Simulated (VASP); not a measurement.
Write the native input for VASP 6.6.1 that does the following.

| Property | Result |
| --- | --- |
| Task | single point |
| Functional | r2SCAN |
| Potentials or basis | VASP PAW PBE potentials, release 64 (Ga_d, P) |
| Cutoff | 520 eV |
| k mesh | 8 × 8 × 8 |
| Occupations | gaussian, width 0.05 eV |
| Spin | no spin polarisation |
| Dipole correction | no |
| Further INCAR settings | ALGO = Normal; EDIFF = 1e-06; NBANDS = 16 |

Crystal: GaP.

```
Ga P
1.0
     0.02044    2.72525    2.72525
     2.72525    0.02044    2.72525
     2.74569    2.74569    0.00000
Ga P
1 1
Cartesian
  0.0000 0.0000 0.0000
  4.1185 4.1185 4.0879
```

This cell differs from its parent crystal: strain +0.0150 x Voigt [0, 0, 0, 0, 0, 1].

These files were run (other wordings do the same):

POSCAR

```
GaP
1.0
    0.0204393750      2.7252500000      2.7252500000
    2.7252500000      0.0204393750      2.7252500000
    2.7456893750      2.7456893750      0.0000000000
Ga P
1 1
Direct
    0.0000000000      0.0000000000      0.0000000000
    0.7500000000      0.7500000000      0.7500000000
```

INCAR.step1

```
SYSTEM = GaP
PREC     = Accurate       ! precision mode
ENCUT    = 520            ! plane-wave cutoff, eV
ISMEAR   = 0              ! smearing method
SIGMA    = 0.05           ! smearing width, eV
LREAL    = .False.        ! projectors in reciprocal space
LASPH    = .True.         ! aspherical terms in the spheres
NELM     = 80             ! most SCF steps
NBANDS   = 16             ! bands
GGA      = PE             ! functional
ALGO     = Normal         ! electronic algorithm
EDIFF    = 1E-4           ! SCF threshold, eV
LWAVE    = .True.         ! write WAVECAR
LCHARG   = .False.        ! write CHGCAR
```

INCAR.step2

```
SYSTEM = GaP
PREC     = Accurate       ! precision mode
ENCUT    = 520            ! plane-wave cutoff, eV
EDIFF    = 1E-6           ! SCF threshold, eV
ISMEAR   = 0              ! smearing method
SIGMA    = 0.05           ! smearing width, eV
LREAL    = .False.        ! projectors in reciprocal space
LASPH    = .True.         ! aspherical terms in the spheres
NELM     = 80             ! most SCF steps
ALGO     = Normal         ! electronic algorithm
ISIF     = 2              ! what is computed and relaxed
LWAVE    = .False.        ! write WAVECAR
LCHARG   = .False.        ! write CHGCAR
METAGGA  = R2SCAN         ! meta-GGA
LMIXTAU  = .True.       
NBANDS   = 16             ! bands
ISTART   = 1
```

KPOINTS

```
Automatic mesh
0
Gamma
  8 8 8
  0 0 0
```

Potentials or basis: VASP PAW PBE potentials, release 64 (Ga_d, P).

Command:

```bash
$ cat potpaw_PBE.64/Ga_d/POTCAR potpaw_PBE.64/P/POTCAR > POTCAR
$ cp INCAR.step1 INCAR
$ mpirun -np 1 vasp_std > vasp.out
$ cp INCAR.step2 INCAR
$ mpirun -np 1 vasp_std > vasp.out
```

It gave:

* Pressure: 0.0 GPa
* Largest force: 0.110 eV/Å
* Band gap on the k mesh: 1.84 eV (least direct gap 2.31 eV)

Caveat: the cell differs from its parent crystal (strain +0.0150 x Voigt [0, 0, 0, 0, 0, 1]); the PAW data sets were made with another functional, which shifts forces and pressure a little.

Wall time 2.3 min on 1 thread of Intel(R) Xeon(R) 6975P-C (Granite Rapids) (shared host), peak memory 0.2 GiB.
